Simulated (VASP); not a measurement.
**I: single point with LDA**

The system is I.

```
I
1.0
    -1.61746    1.61746    4.26481
     1.61746   -1.61746    4.26481
     1.61746    1.61746   -4.26481
I
1
Direct
  0.00000 0.00000 0.00000
```

```
Program                : VASP 6.6.1
Task                   : single point
Functional             : LDA
Potentials or basis    : VASP PAW LDA potentials, release 64 (I)
Cutoff                 : 500 eV
k mesh                 : 12 × 12 × 12
Occupations            : methfessel-paxton, width 0.1 eV
Spin                   : no spin polarisation
Dipole correction      : no
Further INCAR settings : ALGO = Normal; EDIFF = 1e-06; NBANDS = 10
```

```
Pressure               : -2.2 GPa
Band gap on the k mesh : zero (an odd number of electrons rules out a gap without spin polarisation)
```

Stress tensor (GPa, compression positive):
```
-2.70  0.00  0.00
 0.00 -2.70  0.00
 0.00  0.00 -1.11
```

Levels at points of the mesh, in eV from the Fermi level:
```
           k point  band 2  band 3  band 4  band 5  band 6  band 7
(0.00, 0.00, 0.00)   -2.22    0.86    0.86    3.96    7.42    7.93
(0.50, 0.00, 0.00)   -5.08   -1.65    1.77    4.73    9.42    9.56
(0.50, 0.50, 0.00)   -3.93   -3.76   -0.48    3.92    6.41    9.25
(0.50, 0.50, 0.50)   -3.68    0.75    0.75    7.10    7.35    9.00
```

Wall time 84 s on 1 thread of Intel Xeon 8481C, with other jobs on the host, peak memory 0.21 GiB.

Caveat: spin-orbit coupling is left out, which moves the levels of the heavy elements; an odd number of electrons without spin polarisation forces a metal; a magnetic or distorted state may lie lower.
